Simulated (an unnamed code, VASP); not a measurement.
## One calculation of Mo, two programs

```
CELL_PARAMETERS angstrom
-1.55656 1.55656 1.55656
1.55656 -1.55656 1.55656
1.55656 1.55656 -1.55656
ATOMIC_POSITIONS crystal
Mo 0.00000 0.00000 0.00000
```

Alike in both runs: task single point; functional LDA; k mesh 5 × 5 × 5; occupations fermi-dirac, width 0.1 eV; no spin polarisation.

|  | VASP | unnamed code |
| --- | --- | --- |
| version | VASP 6.6.1 | unnamed code |
| potentials or method | VASP PAW LDA potentials, release 64 (Mo_sv), cutoff 520 eV | plane waves (420 eV) with PAW, scalar-relativistic |
| valence electrons in the cell | 14 | 14 |

```csv
,VASP,unnamed code,unnamed code less VASP
pressure (GPa),-1.8,-3.0,-1.20
```

LDA's correlation is that of Perdew and Zunger in VASP and of Perdew and Wang (1992) in the unnamed code.

The k mesh is coarse, so the values compare programs but aren't converged.

Run times:

- unnamed code: 0.34 s of wall time on 2 threads of an Arm Neoverse V1, started by `dft run input.yaml --threads 2 --pin off --max-ram 5120MiB --backend cpu --events-out ev --progress --plain --runs-dir out`.

Each time is that of a single run on a host shared with other jobs, which can slow it. A time includes anything else that the run computed. The unnamed code was a development build.
